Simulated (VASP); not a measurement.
Set up this calculation in VASP 6.6.1, as the native input.

- Task: electric field gradients
- Functional: PBE
- Potentials or basis: VASP PAW PBE potentials, release 64 (S)
- Cutoff: 520 eV
- k mesh: 12 × 12 × 12
- Occupations: fermi-dirac, width 0.05 eV
- Spin: no spin polarisation
- Dipole correction: no
- Further INCAR settings: ALGO = Normal; EDIFF = 1e-08; NBANDS = 13

The structure of S lies in POSCAR:

```
S
1.0
    0.0000000000      2.9152781301      2.9152781301
    2.9152781301      0.0000000000      2.9152781301
    2.9152781301      2.9152781301      0.0000000000
S
2
Direct
    0.0000000000      0.0000000000      0.0000000000
    0.2500000000      0.2500000000      0.2500000000
```

This isn't the form of S at room conditions, which is orthorhombic, of S8 rings.

These files were run (other wordings do the same):

INCAR

```
SYSTEM = S
PREC = Accurate
ENCUT = 520
EDIFF = 1E-8
ISMEAR = -1
SIGMA = 0.05
LREAL = .FALSE.
LASPH = .TRUE.
NELM = 60
ALGO = Normal
ISIF = 2
LWAVE = .FALSE.
LCHARG = .FALSE.
GGA = PE
LEFG = .TRUE.
NBANDS = 13
```

KPOINTS

```
regular mesh
0
G
  12 12 12
  0 0 0
```

Potentials or basis: VASP PAW PBE potentials, release 64 (S).

Run with:

```console
$ cat potpaw_PBE.64/S/POTCAR > POTCAR
$ mpirun -np 1 vasp_std > vasp.out
```

It gave:

The pressure is -0.9 GPa and the band gap on the k mesh is zero (bands 6 and 7 overlap by 1.12 eV). The largest electric field gradient by atom is zero within the noise of the run.

It took 33 s on 1 thread of Intel Xeon 8259CL, on a shared host, peak memory 0.18 GiB.
